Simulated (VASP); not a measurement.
Input of a VASP 6.6.1 run:

Contents of INCAR:

```
PREC = Accurate
ENCUT = 520
EDIFF = 1E-7
ISMEAR = -1
SIGMA = 0.1
LREAL = F
LASPH = T
NELM = 60
ALGO = Normal
ISIF = 2
LWAVE = F
LCHARG = F
GGA = B5
ALDAX = 1.0
AGGAX = 1.0
AGGAC = 1.0
ALDAC = 0.0
NBANDS = 19
```

KPOINTS

```
Automatic mesh
0
Gamma
  12 12 17
```

File POSCAR:

```
Fe
1.0
    3.9061338469      0.0000000000      0.0000000000
   -1.9530669234      3.3828111420      0.0000000000
    0.0000000000      0.0000000000      2.4640600602
Fe
3
Direct
    1.0000000000      0.0000000000      0.0000000000
    0.3333333333      0.6666666667      0.5000000000
    0.6666666667      0.3333333333      0.5000000000
```

Potentials or basis: VASP PAW PBE potentials, release 64 (Fe).

The run is started by

```sh
$ cat potpaw_PBE.64/Fe/POTCAR > POTCAR
$ mpirun -np 1 vasp_std > vasp.out
```

Q: What does it give for the band gap on the k mesh?

A: Zero (bands 12 and 13 overlap by 1.36 eV).

Q: Predict the pressure.

A: 0.0 GPa.

Stress tensor (GPa, compression positive):
```
 0.02  0.00  0.00
 0.00  0.02  0.00
 0.00  0.00 -0.08
```

Caveat: the PAW data sets were made with another functional, which shifts forces and pressure a little; the run has no spin polarisation. Spin polarisation is off, so any magnetic state and its effect on volume and gap are missing.

The BLYP single point behind this (3 atoms in its input) took 3.5 min on one MPI rank of Intel Xeon 8259CL. The host was shared with other jobs, which can slow a run.
